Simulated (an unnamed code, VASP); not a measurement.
**Ir in VASP and in the unnamed code**

```xyz
1
Lattice="0.0048 1.9197 1.9197 1.9197 0.0048 1.9197 1.9245 1.9245 0.0000" Properties=species:S:1:pos:R:3 pbc="T T T"
Ir    0.0000    0.0000    0.0000
```

Change from the starting cell: strain +0.0050 x Voigt [0, 0, 0, 0, 0, 1], atoms carried along.

Alike in both runs: task single point; functional LDA; k mesh 22 × 22 × 22; occupations gaussian, width 0.15 eV; no spin polarisation.

|  | VASP | unnamed code |
| --- | --- | --- |
| version | VASP 6.6.1 | unnamed code |
| potentials or method | VASP PAW LDA potentials, release 64 (Ir_sv_GW) | scalar-relativistic, plane waves, PAW |
| plane-wave cutoff (eV) | 560 | 420 |
| valence electrons in the cell | 17 | 17 |

The unnamed code gave:

* gap on the k mesh at the Fermi level (eV): none
* pressure (GPa): -8.4
* traceless stress, the component that is largest in VASP (GPa): -1.33

Q: Which values does VASP return?

A: gap on the k mesh at the Fermi level (eV): none; pressure (GPa): -8.8; traceless stress, the component that is largest in VASP (GPa): -1.34.

LDA's correlation is that of Perdew and Zunger in VASP and of Perdew and Wang (1992) in the unnamed code. A gap of «none» marks a metal or a gap that the smearing closes.

Neither program's run includes spin-orbit coupling.

How long it took:

- unnamed code: 17 s of wall time on 1 thread (processor not recorded), started by `dft run input.yaml --threads 1 --pin off --max-ram 1228MiB --backend cpu --events-out ev --progress --plain --runs-dir out`.

Each time is that of a single run on a host shared with other jobs, which can slow it. A run may also have computed things that aren't shown. The unnamed code was a development build. These times show the scale of the cost.
